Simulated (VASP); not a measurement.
Here is a VASP 6.6.1 calculation.

INCAR

```
PREC     = Accurate       # precision mode
ENCUT    = 520            # plane-wave cutoff, eV
EDIFF    = 1E-6           # SCF threshold, eV
ISMEAR   = 0              # smearing method
SIGMA    = 0.1            # smearing width, eV
LREAL    = Auto         
LASPH    = T              # aspherical terms in the spheres
NELM     = 100            # most SCF steps
ALGO     = Normal         # electronic algorithm
ISIF     = 2              # what is computed and relaxed
LWAVE    = F              # write WAVECAR
LCHARG   = F              # write CHGCAR
GGA      = PE             # functional
NBANDS   = 99             # bands
ISYM     = 0
```

KPOINTS

```
Automatic mesh
0
Gamma
  2 2 2
  0.5 0.5 0.5
```

Contents of POSCAR:

```
Al8V5Cu7
1.0
   -5.8956463380      3.5935763520      1.9829015978
    5.8930733097      3.6092367333     -2.0219414453
   -1.9064478506     -3.5714833999     -5.8165879113
Al V Cu
8 5 7
Direct
    0.0985199787      0.6857306784      0.7756770660
    0.6099903933      0.2031368458      0.8054687044
    0.6240668169      0.5138433717      0.6749670595
    0.6956192593      0.8904433395      0.6001231592
    0.3237637921      0.4310255776      0.2926267197
    0.3924565720      0.7955883929      0.1897600868
    0.9686624570     -0.0252669224     -0.0021169584
    0.4620326822      0.1674272796      0.1137896764
    0.0539671310      0.3370389956      0.8818017069
    0.7492919281      0.2406121002      0.4935050510
    0.7964907228      0.6177959999      0.3866492843
    0.8542897304      0.9655011270      0.3251390244
    0.5128784461      0.5237841487      0.0217655725
    0.5581300320      0.8684310163      0.9066770131
    0.1710001164      0.0525161940      0.7211745745
    0.2147931274      0.4224435840      0.6041199608
    0.2516893982      0.7563252130      0.4938532797
    0.2824324027      0.0816281184      0.3975668184
    0.9058603892      0.3176696645      0.1992075665
    0.9592107540      0.6502802634      0.0880627893
```

Potentials or basis: VASP PAW PBE potentials, release 64 (Al, V_sv, Cu).

Launch:

```console
$ cat potpaw_PBE.64/Al/POTCAR potpaw_PBE.64/V_sv/POTCAR potpaw_PBE.64/Cu/POTCAR > POTCAR
$ mpirun -np 1 vasp_std > vasp.out
```

(1) Estimate the pressure.

(2) Estimate the largest force.

Results:

(1) 0.2 GPa.

(2) 0.034 eV/Å.

Caveat: the k points lie up to 0.56 Å⁻¹ apart.

Time and hardware: the PBE single point behind this (20 atoms in its input) needed 14 min of wall time on one MPI rank of Intel Xeon 8259CL. The host was shared with other jobs.
